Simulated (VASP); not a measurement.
# InGaN2 (sol) (P3m1) in VASP: a series of runs, part 2 of 2

VASP 6.6.1. The steps go on from the part before.

**3. Single point, PBEsol**

INCAR reads:

```
SYSTEM = InGaN2
ALGO = Normal
EDIFF = 1E-6
ENCUT = 520
GGA = PS
ISIF = 2
ISMEAR = 0
LASPH = .TRUE.
LCHARG = .FALSE.
LREAL = .FALSE.
LWAVE = .FALSE.
NBANDS = 46
NELM = 100
PREC = Accurate
SIGMA = 0.1
```

KPOINTS reads:

```
k-points
0
G
  6 6 2
  0 0 0
```

POSCAR reads:

```
InGaN2
1.0
    3.3540804645      0.0000000000      0.0000000000
   -1.6770402322      2.9047188886      0.0000000000
    0.0000000000      0.0000000000     10.9954531745
In Ga N
2 2 4
Direct
    0.3333333333      0.6666666667     -0.0092865195
    0.6666666667      0.3333333333      0.2607735246
    0.3333333333      0.6666666667      0.5115759847
    0.6666666667      0.3333333333      0.7415981620
    0.3333333333      0.6666666667      0.1855376477
    0.3333333333      0.6666666667      0.6886365248
    0.6666666667      0.3333333333      0.4584026907
    0.6666666667      0.3333333333      0.9167619849
```

Potentials or basis: VASP PAW PBE potentials, release 64 (In_d, Ga_d, N).

Launch:

```sh
$ cat potpaw_PBE.64/In_d/POTCAR potpaw_PBE.64/Ga_d/POTCAR potpaw_PBE.64/N/POTCAR > POTCAR
$ mpirun -np 1 vasp_std > vasp.out
```

OUTCAR:

```text
SYSTEM = InGaN2
   EDIFF = 1E-6
   ENCUT = 520
   GGA = PS
   ISIF = 2
   ISMEAR = 0
   LASPH = .TRUE.
   LREAL = .FALSE.
   NELM = 100
   PREC = Accurate

 ion  position               nearest neighbor table
   1  0.333  0.667  0.991-   8 2.10   8 2.10   8 2.10   5 2.14   4 3.35   4 3.35   4 3.35   2 3.55
                             2 3.55   2 3.55
   2  0.667  0.333  0.261-   5 2.11   5 2.11   5 2.11   7 2.17   3 3.37   3 3.37   3 3.37   1 3.55
                             1 3.55   1 3.55
   3  0.333  0.667  0.512-   6 1.95   7 2.02   7 2.02   7 2.02   2 3.37   2 3.37   2 3.37
   4  0.667  0.333  0.742-   8 1.93   6 2.02   6 2.02   6 2.02   1 3.35   1 3.35   1 3.35
   5  0.333  0.667  0.186-   2 2.11   2 2.11   2 2.11   1 2.14
   6  0.333  0.667  0.689-   3 1.95   4 2.02   4 2.02   4 2.02
   7  0.667  0.333  0.458-   3 2.02   3 2.02   3 2.02   2 2.17
   8  0.667  0.333  0.917-   4 1.93   1 2.10   1 2.10   1 2.10

  LATTYP: Found a hexagonal cell.
 ALAT       =     3.3540804645
 C/A-ratio  =     3.2782317809

  Lattice vectors:

 A1 = (   3.3540804645,   0.0000000000,   0.0000000000)
 A2 = (  -1.6770402322,   2.9047188886,   0.0000000000)
 A3 = (   0.0000000000,   0.0000000000,  10.9954531745)
[... 185 lines left out ...]
  band No.  band energies     occupation
      1      -9.3988      2.00000
      2      -9.0296      2.00000
      3      -8.9532      2.00000
      4      -8.8797      2.00000
      5      -7.6859      2.00000
      6      -7.6859      2.00000
[... 675 lines left out ...]
     45      13.5702      0.00000
     46      13.7317      0.00000

------------------------ aborting loop because EDIFF is reached ----------------------------------------

  FORCE on cell =-STRESS in cart. coord.  units (eV):
  Direction    XX          YY          ZZ          XY          YZ          ZX
  --------------------------------------------------------------------------------------
  -------------------------------------------------------------------------------------
  Total        0.0547748      0.0547748     -0.0032958      0.0000000      0.0000000      0.0000000
  in kB        0.8192206      0.8192206     -0.0492920      0.0000000      0.0000000      0.0000000
  external PRESSURE =       0.5297164 kB  Pullay stress =       0.0000000 kB

 VOLUME and BASIS-vectors are now :
 -----------------------------------------------------------------------------
  energy-cutoff  :      520.00
  volume of cell :      107.12
      direct lattice vectors                 reciprocal lattice vectors
     3.354080464  0.000000000  0.000000000     0.298144308  0.172133697  0.000000000
    -1.677040232  2.904718889  0.000000000     0.000000000  0.344267393  0.000000000
     0.000000000  0.000000000 10.995453174     0.000000000  0.000000000  0.090946684

 POSITION                                       TOTAL-FORCE (eV/Angst)
 -----------------------------------------------------------------------------------
     -0.00000      1.93648     10.89334         0.000000     -0.000000      0.007913
      1.67704      0.96824      2.86732         0.000000      0.000000     -0.003241
     -0.00000      1.93648      5.62501        -0.000000      0.000000      0.024994
      1.67704      0.96824      8.15421         0.000000      0.000000      0.038760
     -0.00000      1.93648      2.04007         0.000000      0.000000     -0.006173
     -0.00000      1.93648      7.57187         0.000000      0.000000     -0.031802
      1.67704      0.96824      5.04035        -0.000000      0.000000      0.000290
      1.67704      0.96824     10.08021        -0.000000      0.000000     -0.030740
 -----------------------------------------------------------------------------------
    total drift:                               -0.000000      0.000000     -0.000264

  FREE ENERGIE OF THE ION-ELECTRON SYSTEM (eV)
  ---------------------------------------------------
  free  energy   TOTEN  =       -48.7913103533 eV

  energy  without entropy=      -48.7904317484  energy(sigma->0) =      -48.79087105
```

OSZICAR:

```text
N       E                     dE             d eps       ncg     rms          rms(c)
DAV:   1     0.843935438370E+03    0.84394E+03   -0.33432E+04  1362   0.255E+03
DAV:   2     0.115836480097E+03   -0.72810E+03   -0.69546E+03  1328   0.658E+02
DAV:   3    -0.425674499453E+02   -0.15840E+03   -0.15395E+03  1452   0.244E+02
DAV:   4    -0.562218001106E+02   -0.13654E+02   -0.13505E+02  1680   0.719E+01
DAV:   5    -0.565984976031E+02   -0.37670E+00   -0.37556E+00  1768   0.136E+01    0.183E+01
DAV:   6    -0.486360860575E+02    0.79624E+01   -0.25098E+01  2174   0.567E+01    0.107E+01
DAV:   7    -0.488955414253E+02   -0.25946E+00   -0.41739E+00  1458   0.110E+01    0.425E+00
DAV:   8    -0.488198608098E+02    0.75681E-01   -0.28330E-01  2062   0.507E+00    0.227E+00
DAV:   9    -0.487927361964E+02    0.27125E-01   -0.69049E-02  2040   0.330E+00    0.472E-01
DAV:  10    -0.487911238606E+02    0.16123E-02   -0.87380E-03  1904   0.989E-01    0.277E-01
DAV:  11    -0.487911996234E+02   -0.75763E-04   -0.35471E-03  2136   0.478E-01    0.167E-01
DAV:  12    -0.487913031363E+02   -0.10351E-03   -0.31572E-04  1680   0.217E-01    0.341E-02
DAV:  13    -0.487913086540E+02   -0.55177E-05   -0.13030E-04  1730   0.159E-01    0.247E-02
DAV:  14    -0.487913093899E+02   -0.73592E-06   -0.15930E-05  1884   0.498E-02    0.112E-02
DAV:  15    -0.487913103533E+02   -0.96339E-06   -0.33602E-06  1276   0.213E-02
   1 F= -.48791310E+02 E0= -.48790871E+02  d E =-.878605E-03
```

Run time: 45 s. Hardware: 1 thread of Intel Xeon 6975P-C (Granite Rapids), shared host; peak memory 0.28 GiB.

Results:

- Free energy: -48.7913 eV
- Pressure: 0.1 GPa
- Largest force: 0.039 eV/Å
- Band gap on the k mesh: 0.21 eV, direct

Forces on the atoms (eV/Å):
```
In   0.000  0.000  0.008
In   0.000  0.000 -0.003
Ga   0.000  0.000  0.025
Ga   0.000  0.000  0.039
N    0.000  0.000 -0.006
N    0.000  0.000 -0.032
N    0.000  0.000  0.000
N    0.000  0.000 -0.031
```

Caveat: the PAW data sets were made with another functional, which shifts forces and pressure a little; spin-orbit coupling is left out, which moves the levels of the heavy elements.
